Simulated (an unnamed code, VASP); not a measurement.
# VWC2 in VASP and in the unnamed code

The input INCAR:

```
PREC = Accurate
ENCUT = 520
EDIFF = 1E-6
ISMEAR = -1
SIGMA = 0.05
LREAL = False
LASPH = True
NELM = 150
ALGO = Normal
ISIF = 2
LWAVE = False
LCHARG = False
ISPIN = 2
MAGMOM = 0 2 0 0
LORBIT = 11
LMAXMIX = 4
NBANDS = 30
```

File KPOINTS:

```
Automatic mesh
0
Gamma
  10 10 10
```

POSCAR

```
VWC2
1.0
    1.5467945743      0.8930422639      5.0306607640
   -1.5467945743      0.8930422639      5.0306607640
    0.0000000000     -1.7860845277      5.0306607640
W V C
1 1 2
Direct
    0.0000000000      0.0000000000      0.0000000000
    0.5000000000      0.5000000000      0.5000000000
    0.2464940000      0.2464940000      0.2464940000
    0.7535060000      0.7535060000      0.7535060000
```

File input.yaml:

```yaml
crystal:
  lattice:
    - [1.5467945743, 0.8930422639, 5.030660764]
    - [-1.5467945743, 0.8930422639, 5.030660764]
    - [0.0, -1.7860845277, 5.030660764]
  atoms:
    - { symbol: W, position: [0.0, 0.0, 0.0] }
    - { symbol: V, position: [0.5, 0.5, 0.5], spin: 2.0 }
    - { symbol: C, position: [0.246494, 0.246494, 0.246494] }
    - { symbol: C, position: [0.753506, 0.753506, 0.753506] }
kpoints:
  mp_grid: { grid: [10, 10, 10] }
scf:
  occupations: { method: fermi_dirac, width: 0.05 }
hamiltonian:
  xc: lda
  pseudopotentials: { kind: all_electron, lapw: { basis_error: 0.002 } }
magnetization:
  spin_polarized: true
output:
  forces: true
  stress: true
  eigenvalues: true
```

Change from the starting cell: volume scaled by 1.06.

Alike in both runs: task single point; functional LDA; k mesh 10 × 10 × 10; occupations fermi-dirac, width 0.05 eV; collinear spin.

|  | VASP | unnamed code |
| --- | --- | --- |
| version | VASP 6.6.1 | unnamed code |
| potentials or method | VASP PAW LDA potentials, release 64 (W_sv, V_sv, C), cutoff 520 eV | all-electron LAPW, scalar-relativistic |

The unnamed code gave:

| Property | Result |
| --- | --- |
| gap on the k mesh at the Fermi level (eV) | none |
| pressure (GPa) | -32.4 |
| traceless stress, the component that is largest in VASP (GPa) | 0.07 |
| rms of the force components (eV/Å) | 0.155 |
| net moment per atom (μB) | 0.00 |

Problem. Which values does VASP return?

Solution. gap on the k mesh at the Fermi level (eV): none; pressure (GPa): -31.2; traceless stress, the component that is largest in VASP (GPa): 0.05; rms of the force components (eV/Å): 0.136; net moment per atom (μB): 0.00.

LDA's correlation is that of Perdew and Zunger in VASP and of Perdew and Wang (1992) in the unnamed code. Atom by atom the forces differ by 0.019 eV/Å (rms over components). A gap of «none» marks a metal or a gap that the smearing closes. Both programs put the cell under strong tension, so it lies far from rest at this level. The unnamed code ran all-electron here, and VASP with PAW potentials.

Neither program's run includes spin-orbit coupling. Noted on VASP's run: the cell as given lies far from equilibrium.

Cost of the runs:

|  | VASP | unnamed code |
| --- | --- | --- |
| wall time | not given | 14 s |
| run on | 1 core | 4 threads |
| processor | AMD EPYC 7R43 (Zen 3) | AMD EPYC 9R45 (Zen 5) |
| launch command | `mpirun -np 1 vasp_std > vasp.out` | `dft run input.yaml --threads 4 --pin off --max-ram 12288MiB --backend cpu --events-out ev --progress --plain --runs-dir out` |

Each time is that of a single run on a host shared with other jobs, which can slow it. A run may also have computed things that aren't shown. The unnamed code was a development build.
